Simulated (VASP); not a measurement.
Runs of VASP 6.6.1 on TiOs. The structure is that of space group R-3m (No. 166), or close to it. The cells are those of the table. 

```csv
cell,further INCAR settings,gap on the mesh (eV),pressure (GPa)
"a = 3.097 Å, angles 95.9°, 2 atoms",ALGO = Fast; EDIFF = 1e-06; NBANDS = 17,none,(b)
"a = 3.104 Å, angles 82.7°, 2 atoms",ALGO = Fast; EDIFF = 1e-06; NBANDS = 17,none,0.6
"a = 3.167 Å, angles 75.7°, 2 atoms",ALGO = Fast; EDIFF = 1e-06; NBANDS = 17,none,10.5
"a = 3.239 Å, angles 105.7°, 2 atoms",ALGO = Fast; EDIFF = 1e-07; NBANDS = 17,none,(a)
"a = 3.361 Å, angles 109.5°, 2 atoms",ALGO = Fast; EDIFF = 1e-07; NBANDS = 17,none,186.2
```

Alike in all rows: task single point; level PBEsol; potentials or basis VASP PAW PBE potentials, release 64 (Ti_sv, Os); no spin polarisation; k mesh 18 × 18 × 18; cutoff (eV) 520; smearing gaussian 0.15 eV.

Fill in the values left out.

(a) 82.1; (b) 1.4.

Caveats: the PAW data sets were made with another functional, which shifts forces and pressure a little; spin-orbit coupling is left out, which moves the levels of the heavy elements; the cell stands under pressure (at least some runs); atoms lie so close that the PAW spheres overlap strongly, which falsifies energies and pressures (at least some runs).

A k mesh can miss the band edges, and the runs leave out spin-orbit coupling on Os.

A gap of «none» marks levels without a gap at the run's occupations.

Time and hardware: 5 timed runs behind this (PBEsol single point; inputs of 2 atoms) took 4.3 to 11 min of wall time each (median 4.8 min), on one MPI rank of Intel Xeon 8481C. Launch command: `mpirun -np 1 vasp_std > vasp.out`. The hosts were shared with other jobs.
